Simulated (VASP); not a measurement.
# AlSi11N15 (a cell with a defect) in VASP: further runs

Runs on AlSi11N15 (a cell with a defect). Level: PBE. Tasks: single point.

All numbers are computed with VASP 6.6.1; they aren't measurements. Logs are shortened: lines on timing, memory, paths and dates and some standing lists are left out, and cuts for length are marked.

### 1 The cell of the first run

The cell holds a defect, 27 atoms: a = 7.663 Å, b = 7.663 Å, c = 5.852 Å, α = 90.00°, β = 90.00°, γ = 120.00°.

### 2 Single point, PBE

INCAR

```
SYSTEM = AlSi11N15
PREC     = Accurate       ! precision mode
ENCUT    = 520            ! plane-wave cutoff, eV
EDIFF    = 1E-6           ! SCF threshold, eV
ISMEAR   = -1             ! smearing method
SIGMA    = 0.01           ! smearing width, eV
LREAL    = .False.        ! projectors in reciprocal space
LASPH    = .True.         ! aspherical terms in the spheres
NELM     = 120            ! most SCF steps
ALGO     = Normal         ! electronic algorithm
ISIF     = 2              ! what is computed and relaxed
LWAVE    = .False.        ! write WAVECAR
LCHARG   = .True.         ! write CHGCAR
GGA      = PE             ! functional
LELF     = .True.         ! ELF
LVHAR    = .True.       
NBANDS   = 80             ! bands
GGA_COMPAT= .False.
```

KPOINTS

```
Automatic mesh
0
Gamma
  1 1 1
  0 0 0
```

POSCAR

```
AlSi11N15
1.0
    7.6633883300      0.0000000000      0.0000000000
   -3.8316941700      6.6366889800      0.0000000000
    0.0000000000      0.0000000000      5.8522780000
Si N Al
11 15 1
Direct
    0.2288240949      0.8188978561      0.3757775803
    0.4004391971      0.2287649771      0.1248507887
    0.8225981094      0.5959724579      0.1248418911
    0.1726744463      0.4010216295      0.3721432773
    0.5958339339      0.7711738561      0.3755446653
    0.7656875595      0.1774227725      0.1248429862
    0.2288285481      0.8189058289      0.8739127109
    0.8227836809      0.5906370324      0.6248418587
    0.1726800183      0.4010267329      0.8775438207
    0.5958317741      0.7711720989      0.8741389093
    0.7766660032      0.1774192834      0.6248433462
    0.3333153473      0.6644942346      0.3782710120
    0.6620343075      0.3355352384      0.1248485466
    0.9662563620      0.6736026585      0.3772046547
    0.3060727322      0.9664320186      0.1248512043
    0.6723871749      0.7082610695      0.1248428229
    0.3169275646      0.2880275391      0.3652937799
    0.0263116031      0.3397537306      0.1248415158
    0.7025275696      0.0334500563      0.3755000662
    0.3333171966      0.6644989937      0.8714059256
    0.9662595103      0.6736088539      0.8724819695
    0.6791455108      1.3339176113      0.6248434061
    0.6671006471      0.6993033842      0.6248400026
    0.3169518232      0.2880521698      0.8844016297
    0.0377523133      0.3268263771      0.6248445936
    0.7025241314      0.0334488743      0.8741836005
    0.4087563542      0.2371513804      0.6248463811
```

Potentials or basis: VASP PAW PBE potentials, release 64 (Si, N, Al).

On the command line:

```bash
> cat potpaw_PBE.64/Si/POTCAR potpaw_PBE.64/N/POTCAR potpaw_PBE.64/Al/POTCAR > POTCAR
> mpirun -np 1 vasp_gam > vasp.out
```

OUTCAR:

```text
SYSTEM = AlSi11N15
   PREC = Accurate
   ENCUT = 520
   EDIFF = 1E-6
   ISMEAR = -1
   LREAL = .False.
   LASPH = .True.
   NELM = 120
   ISIF = 2
   GGA = PE

 ion  position               nearest neighbor table
   1  0.229  0.819  0.376-  12 1.73  14 1.75  15 1.77   7 2.92   7 2.94   4 3.01   5 3.01   8 3.07
                             3 3.07   2 3.10  27 3.14
   2  0.400  0.229  0.125-  17 1.70  24 1.70  13 1.75  15 1.76  27 2.93  27 2.93   6 3.02   4 3.03
                             9 3.03   3 3.05   7 3.10   1 3.10
   3  0.823  0.596  0.125-  13 1.74  16 1.75  21 1.76  14 1.76   8 2.93   8 2.93   6 3.01   2 3.05
                             5 3.05  10 3.05   1 3.07   7 3.07
   4  0.173  0.401  0.372-  17 1.71  25 1.73  18 1.75  12 1.76   9 2.89   9 2.96   1 3.01  11 3.02
                             2 3.03  27 3.05   5 3.06   6 3.07
   5  0.596  0.771  0.376-  16 1.74  23 1.74  19 1.75  12 1.75  10 2.92  10 2.93   1 3.01   3 3.05
                             4 3.06  11 3.07   8 3.08   6 3.08
   6  0.766  0.177  0.125-  18 1.75  13 1.75  19 1.75  26 1.75  11 2.93  11 2.93   3 3.01   2 3.02
                             4 3.07   9 3.07   5 3.08  10 3.08
   7  0.229  0.819  0.874-  20 1.73  21 1.75  15 1.77   1 2.92   1 2.94   9 3.01  10 3.01   8 3.07
                             3 3.07   2 3.10  27 3.14
   8  0.823  0.591  0.625-  22 1.71  14 1.74  21 1.74  23 1.76   3 2.93   3 2.93  27 2.97  11 3.01
                             1 3.07   7 3.07   5 3.08  10 3.08
   9  0.173  0.401  0.878-  24 1.71  25 1.73  18 1.75  20 1.76   4 2.89   4 2.96   7 3.01  11 3.02
                             2 3.03  27 3.05  10 3.06   6 3.07
  10  0.596  0.771  0.874-  16 1.74  23 1.74  26 1.75  20 1.75   5 2.92   5 2.93   7 3.01   3 3.05
                             9 3.06  11 3.07   8 3.08   6 3.08
  11  0.777  0.177  0.625-  22 1.70  25 1.74  26 1.74  19 1.74   6 2.93   6 2.93   8 3.01   4 3.02
                             9 3.02   5 3.07  10 3.07  27 3.07
  12  0.333  0.664  0.378-   1 1.73   5 1.75   4 1.76
  13  0.662  0.336  0.125-   3 1.74   2 1.75   6 1.75
  14  0.966  0.674  0.377-   8 1.74   1 1.75   3 1.76
  15  0.306  0.966  0.125-   2 1.76   1 1.77   7 1.77
  16  0.672  0.708  0.125-   5 1.74  10 1.74   3 1.75
  17  0.317  0.288  0.365-   2 1.70   4 1.71  27 1.80
  18  0.026  0.340  0.125-   9 1.75   4 1.75   6 1.75
  19  0.703  0.033  0.376-  11 1.74   5 1.75   6 1.75
  20  0.333  0.664  0.871-   7 1.73  10 1.75   9 1.76
  21  0.966  0.674  0.872-   8 1.74   7 1.75   3 1.76
  22  0.679  0.334  0.625-  11 1.70   8 1.71  27 1.82
  23  0.667  0.699  0.625-   5 1.74  10 1.74   8 1.76
  24  0.317  0.288  0.884-   2 1.70   9 1.71  27 1.80
  25  0.038  0.327  0.625-   4 1.73   9 1.73  11 1.74
  26  0.703  0.033  0.874-  11 1.74  10 1.75   6 1.75
  27  0.409  0.237  0.625-  24 1.80  17 1.80  22 1.82   2 2.93   2 2.93   8 2.97   9 3.05   4 3.05
                            11 3.07   7 3.14   1 3.14

  LATTYP: Found a hexagonal cell.
 ALAT       =     7.6633883300
 C/A-ratio  =     0.7636671597

  Lattice vectors:

 A1 = (   7.6633883300,   0.0000000000,   0.0000000000)
 A2 = (  -3.8316941700,   6.6366889800,   0.0000000000)
 A3 = (   0.0000000000,   0.0000000000,   5.8522780000)

Analysis of symmetry for initial positions (statically):
=====================================================================
 Subroutine PRICEL returns:
 Original cell was already a primitive cell.

 Routine SETGRP: Setting up the symmetry group for a
 hexagonal supercell.

 Subroutine GETGRP returns: Found  1 space group operations
 (whereof  1 operations were pure point group operations)
 out of a pool of 24 trial point group operations.

The static configuration has the point symmetry C_1 .

Analysis of symmetry for dynamics (positions and initial velocities):
=====================================================================
 Subroutine PRICEL returns:
 Original cell was already a primitive cell.

 Routine SETGRP: Setting up the symmetry group for a
 hexagonal supercell.

 Subroutine GETGRP returns: Found  1 space group operations
 (whereof  1 operations were pure point group operations)
 out of a pool of 24 trial point group operations.

The dynamic configuration has the point symmetry C_1 .

 Subroutine INISYM returns: Found  1 space group operations
 (whereof  1 operations are pure point group operations),
 and found     1 'primitive' translations

----------------------------------------------------------------------------------------

                                     Primitive cell

  volume of cell :     297.6441

  direct lattice vectors                    reciprocal lattice vectors
     7.663388330  0.000000000  0.000000000     0.130490582  0.075338772  0.000000000
    -3.831694170  6.636688980  0.000000000     0.000000000  0.150677545  0.000000000
     0.000000000  0.000000000  5.852278000     0.000000000  0.000000000  0.170873632

  length of vectors
     7.663388330  7.663388339  5.852278000     0.150677545  0.150677545  0.170873632

  position of ions in fractional coordinates (direct lattice)
     0.228824095  0.818897856  0.375777580
     0.400439197  0.228764977  0.124850789
     0.822598109  0.595972458  0.124841891
     0.172674446  0.401021630  0.372143277
     0.595833934  0.771173856  0.375544665
     0.765687560  0.177422773  0.124842986
[... 19 lines left out ...]
     0.702524131  0.033448874  0.874183600
     0.408756354  0.237151380  0.624846381

  ion indices of the primitive-cell ions
   primitive index   ion index
                 1           1
                 2           2
                 3           3
                 4           4
                 5           5
                 6           6
[... 19 lines left out ...]
                26          26
                27          27

----------------------------------------------------------------------------------------

 KPOINTS: Automatic mesh

Automatic generation of k-mesh.
 Grid dimensions read from file:
 generate k-points for:    1    1    1

 Generating k-lattice:

  Cartesian coordinates                     Fractional coordinates (reciprocal lattice)
     0.130490582  0.075338772  0.000000000     1.000000000  0.000000000  0.000000000
     0.000000000  0.150677545  0.000000000     0.000000000  1.000000000  0.000000000
     0.000000000  0.000000000  0.170873632     0.000000000  0.000000000  1.000000000

  Length of vectors
     0.150677545  0.150677545  0.170873632

  Shift w.r.t. Gamma in fractional coordinates (k-lattice)
     0.000000000  0.000000000  0.000000000

 Subroutine IBZKPT returns following result:
 ===========================================

 Found      1 irreducible k-points:

 Following reciprocal coordinates:
            Coordinates               Weight
  0.000000  0.000000  0.000000      1.000000
   k-points           NKPTS =      1   k-points in BZ     NKDIM =      1   number of bands    NBANDS=     80
   number of dos      NEDOS =    301   number of ions     NIONS =     27
   total plane-waves  NPLWV = 172800
   dimension x,y,z NGX =    60 NGY =   60 NGZ =   48
   dimension x,y,z NGXF=   120 NGYF=  120 NGZF=   96
   ions per type =              11  15   1
   NGX,Y,Z   is equivalent  to a cutoff of  13.02, 13.02, 13.64 a.u.
   NGXF,Y,Z  is equivalent  to a cutoff of  26.03, 26.03, 27.27 a.u.
 SYSTEM =  AlSi11N15
   PREC   = accura    normal or accurate (medium, high low for compatibility)
   ISTART =      0    job   : 0-new  1-cont  2-samecut
   ICHARG =      2    charge: 1-file 2-atom 10-const
   ISPIN  =      1    spin polarized calculation?
   LNONCOLLINEAR =      F non collinear calculations
   LSORBIT =      F    spin-orbit coupling
   LASPH  =      T    aspherical Exc in radial PAW
   ENCUT  =  520.0 eV  38.22 Ry    6.18 a.u.  14.25 14.25 10.88*2*pi/ulx,y,z
   NELM   =    120;   NELMIN=  2; NELMDL= -5     # of ELM steps
   EDIFF  = 0.1E-05   stopping-criterion for ELM
   LREAL  =      F    real-space projection
   EDIFFG = 0.1E-04   stopping-criterion for IOM
   NSW    =      0    number of steps for IOM
   IBRION =     -1    ionic relax: 0-MD 1-quasi-New 2-CG
   NFREE  =      0    steps in history (QN), initial steepest desc. (CG)
   ISIF   =      2    stress and relaxation
   ISYM   =      2    0-nonsym 1-usesym 2-fastsym
   POTIM  = 0.5000    time-step for ionic-motion
   TEBEG  =    0.0;   TEEND  =   0.0 temperature during run
   PSTRESS=    0.0 pullay stress
   NELECT =     122.0000    total number of electrons
   NUPDOWN=      -1.0000    fix difference up-down
   EMIN   =  10.00;   EMAX   =-10.00  energy-range for DOS
   EFERMI =   0.00;   METHOD = LEGACY
   ISMEAR =    -1;   SIGMA  =   0.01  broadening in eV -4-tet -1-fermi 0-gaus
   EFERMI_NEDOS =   21; number of points for ismear=-14 and -15
   IALGO  =     38    algorithm
   IMIX   =      4    mixing-type and parameters
     AMIX     =   0.40;   BMIX     =  1.00
     AMIX_MAG =   1.60;   BMIX_MAG =  1.00
  volume/ion in A,a.u.               =      11.02        74.39
  Fermi-wavevector in a.u.,A,eV,Ry     =   1.216081  2.298059 20.121003  1.478852
  Thomas-Fermi vector in A             =   2.351446
   LORBIT       =      0    0 simple, 1 ext, 2 COOP (PROOUT), +10 PAW based schemes
   GGA     = PE    functional components
   LHFCALC =     F    Hartree Fock is set to
   AEXX    =    0.0000 exact exchange contribution
   IVDW    =     0    specifies the selected vdW correction
   LEPSILON=     F    determine dielectric tensor
   LRPA    =     F    only Hartree local field effects (RPA)
 non-spin polarized calculation
  energy-cutoff  :      520.00
  volume of cell :      297.64
 maximum number of plane-waves:      3980
 NGX is ok and might be reduce to    60
   NGX = 29   NGY = 29   NGZ = 21

 number of electron     121.9999989 magnetization

 Free energy of the ion-electron system (eV)
  ---------------------------------------------------
  ext. energy  EPLUGINS =         0.00000000
  ---------------------------------------------------
  free energy    TOTEN  =      -212.27265688 eV

  energy without entropy =     -212.27265688  energy(sigma->0) =     -212.27265688

 E-fermi :   6.6585     XC(G=0): -10.5407

 val. band max:        6.3797258532   @ k =   0.0000   0.0000   0.0000
 cond. band min:       9.6190629602   @ k =   0.0000   0.0000   0.0000
 fundamental gap:      3.2393371070
 Fermi energy:         6.6584710449

 k-point     1 :       0.0000    0.0000    0.0000
  band No.  band energies     occupation
      1     -11.5742      2.00000
      2     -10.2985      2.00000
      3     -10.0745      2.00000
      4      -9.6033      2.00000
      5      -9.4864      2.00000
      6      -9.3379      2.00000
[... 65 lines left out ...]
     72      11.9190      0.00000
     73      12.2222      0.00000
 [bands above 73 left out]

------------------------ aborting loop because EDIFF is reached ----------------------------------------

  FORCE on cell =-STRESS in cart. coord.  units (eV):
  Direction    XX          YY          ZZ          XY          YZ          ZX
  --------------------------------------------------------------------------------------
  -------------------------------------------------------------------------------------
  Total       -0.2573194     -7.3151147     19.9249967     -0.3968190     -0.0005041     -0.0010452
  in kB       -1.3851152    -39.3762611    107.2535299     -2.1360222     -0.0027137     -0.0056264
  external PRESSURE =      22.1640512 kB  Pullay stress =       0.0000000 kB

 VOLUME and BASIS-vectors are now :
 -----------------------------------------------------------------------------
  energy-cutoff  :      520.00
  volume of cell :      297.64
      direct lattice vectors                 reciprocal lattice vectors
     7.663388330  0.000000000  0.000000000     0.130490582  0.075338772  0.000000000
    -3.831694170  6.636688980  0.000000000     0.000000000  0.150677545  0.000000000
     0.000000000  0.000000000  5.852278000     0.000000000  0.000000000  0.170873632

 POSITION                                       TOTAL-FORCE (eV/Angst)
 -----------------------------------------------------------------------------------
     -1.38420      5.43477      2.19915        -0.008918     -0.002671     -0.015063
      2.19216      1.51824      0.73066        -0.003189     -0.011760     -0.000587
      4.02030      3.95528      0.73061         0.001829      0.014280      0.000090
     -0.21332      2.66146      2.17789        -0.001466     -0.003703      0.002932
      1.61120      5.11804      2.19779         0.008613     -0.001701      0.001207
      5.18793      1.17750      0.73062         0.003590     -0.002487     -0.000152
[... 19 lines left out ...]
      5.25555      0.22199      5.11597         0.001195      0.003728     -0.001271
      2.22377      1.57390      3.65677        -0.007186      0.013056      0.000148
 -----------------------------------------------------------------------------------
    total drift:                                0.000478     -0.000521     -0.000090

  FREE ENERGIE OF THE ION-ELECTRON SYSTEM (eV)
  ---------------------------------------------------
  free  energy   TOTEN  =      -212.2726568783 eV

  energy  without entropy=     -212.2726568783  energy(sigma->0) =     -212.27265688
```

Run time: 61 s. Hardware: 1 thread of Intel Xeon 8481C, shared host; peak memory 0.41 GiB.

What came out:

```
Free energy   : -212.2727 eV
Pressure      : 2.2 GPa
Largest force : 0.027 eV/Å
```

Forces in eV/Å, atoms in the order of the input:
```
Si  -0.009 -0.003 -0.015
Si  -0.003 -0.012 -0.001
Si   0.002  0.014  0.000
Si  -0.001 -0.004  0.003
Si   0.009 -0.002  0.001
Si   0.004 -0.002  0.000
Si  -0.009 -0.003  0.015
Si  -0.008  0.011  0.000
Si  -0.002 -0.004 -0.003
Si   0.009 -0.002 -0.001
Si   0.006 -0.007  0.000
N    0.011 -0.008  0.004
N   -0.004 -0.003  0.000
N   -0.009 -0.006  0.009
N   -0.003  0.027 -0.001
N   -0.006 -0.001  0.000
N    0.003 -0.003 -0.007
N    0.007  0.001  0.000
N    0.001  0.004  0.002
N    0.010 -0.008 -0.004
N   -0.009 -0.006 -0.009
N    0.002 -0.006  0.000
N    0.003  0.004  0.000
N    0.002 -0.003  0.008
N    0.001  0.002  0.000
N    0.001  0.004 -0.001
Al  -0.007  0.013  0.000
```

Stress tensor (GPa, compression positive):
```
-0.14 -0.21  0.00
-0.21 -3.94  0.00
 0.00  0.00 10.73
```

Levels at points of the mesh, in eV from the Fermi level:
| k point | band 57 | band 58 | band 59 | band 60 | band 61 | band 62 | band 63 | band 64 | band 65 | band 66 |
| --- | --- | --- | --- | --- | --- | --- | --- | --- | --- | --- |
| (0.00, 0.00, 0.00) | -1.43 | -1.34 | -0.80 | -0.79 | -0.28 | 2.96 | 3.06 | 3.99 | 4.25 | 4.37 |

Caveat: the k points lie up to 1.07 Å⁻¹ apart, too coarse for converged energies, forces and pressures.

### 3 Single point, PBE

INCAR

```
SYSTEM = AlSi11N15
PREC = Accurate
ENCUT = 520
EDIFF = 1E-6
ISMEAR = -1
SIGMA = 0.01
LREAL = .False.
LASPH = .True.
NELM = 120
ALGO = Normal
ISIF = 2
LWAVE = .False.
LCHARG = .False.
GGA = PE
NBANDS = 80
GGA_COMPAT = .False.
```

KPOINTS

```
regular mesh
0
Gamma
  1 1 1
  0 0 0
```

POSCAR

```
AlSi11N15
1.0
    7.6633883300      0.0000000000      0.0000000000
   -3.8316941700      6.6366889800      0.0000000000
    0.0000000000      0.0000000000      5.8522780000
Si N Al
11 15 1
Direct
    0.2269348091      0.8209625415      0.3766866430
    0.3970233635      0.2256153936      0.1245334359
    0.8213834608      0.5944470135      0.1245371114
    0.1799304290      0.4059539552      0.3724019160
    0.5949024207      0.7721727239      0.3754897059
    0.7733203207      0.1785008795      0.1245507757
    0.2269161120      0.8209588392      0.8723660724
    0.8197783058      0.5837954388      0.6245279094
    0.1799315394      0.4059596196      0.8766976839
    0.5949024897      0.7721860484      0.8735853578
    0.7742629777      0.1849944778      0.6245432632
    0.3348311074      0.6673161184      0.3723119746
    0.6624098104      0.3307790737      0.1245065849
    0.9606798727      0.6586836604      0.3766192187
    0.2849397442      0.9603463117      0.1245200201
    0.6814833762      0.7190719605      0.1245382614
    0.3368606803      0.3055336349      0.3675290998
    0.0337864838      0.3305256153      0.1245583912
    0.7026477775      0.0395069533      0.3788422529
    0.3348256726      0.6673261087      0.8767759953
    0.9606714933      0.6586530772      0.8724531306
    0.2934530784      0.9559236698      0.6245278008
    0.6719086183      0.7013291075      0.6245416647
    0.3368412931      0.3055212361      0.8815408080
    0.0362894661      0.3307994563      0.6245388921
    0.7026565499      0.0395138097      0.8702535221
    0.4127961688      0.2320965635      0.6245397056
```

Potentials or basis: VASP PAW PBE potentials, release 64 (Si, N, Al).

On the command line:

```bash
> cat potpaw_PBE.64/Si/POTCAR potpaw_PBE.64/N/POTCAR potpaw_PBE.64/Al/POTCAR > POTCAR
> mpirun -np 1 vasp_gam > vasp.out
```

It took 47 s on 1 thread of Intel Xeon 8481C, shared host; peak memory 0.4 GiB.

The run converged. Its results:

```yaml
Free_energy: -212.1513 eV
Pressure: 0.5 GPa
Largest_force: 0.027 eV/Å
```

Forces in eV/Å, atoms in the order of the input:
```
Si  -0.012 -0.006  0.004
Si  -0.003  0.003  0.000
Si  -0.004  0.002  0.000
Si   0.004 -0.003 -0.002
Si   0.010 -0.007  0.006
Si   0.011  0.003 -0.001
Si  -0.011 -0.006 -0.004
Si  -0.012  0.003  0.001
Si   0.003 -0.004  0.001
Si   0.011 -0.008 -0.005
Si   0.002 -0.020  0.000
N   -0.004 -0.002 -0.005
N   -0.006 -0.002  0.001
N    0.012  0.013 -0.010
N    0.008 -0.002  0.002
N   -0.010  0.002 -0.001
N   -0.005 -0.001  0.000
N    0.006  0.005 -0.002
N    0.002 -0.008 -0.008
N   -0.003 -0.003  0.004
N    0.011  0.014  0.008
N    0.006  0.000  0.000
N   -0.022  0.016  0.000
N   -0.005 -0.001  0.001
N    0.023  0.011  0.002
N    0.002 -0.008  0.007
Al  -0.011  0.008  0.000
```

Stress tensor (GPa, compression positive):
```
-4.02 -0.48  0.00
-0.48 -4.74  0.00
 0.00  0.00 10.17
```

Levels at points of the mesh, in eV from the Fermi level:
| k point | band 57 | band 58 | band 59 | band 60 | band 61 | band 62 | band 63 | band 64 | band 65 | band 66 |
| --- | --- | --- | --- | --- | --- | --- | --- | --- | --- | --- |
| (0.00, 0.00, 0.00) | -1.29 | -1.06 | -0.87 | -0.30 | -0.30 | 2.67 | 3.58 | 4.17 | 4.48 | 4.57 |

Caveat: the k points lie up to 1.07 Å⁻¹ apart, too coarse for converged energies, forces and pressures.

[end of part 1 of 2]
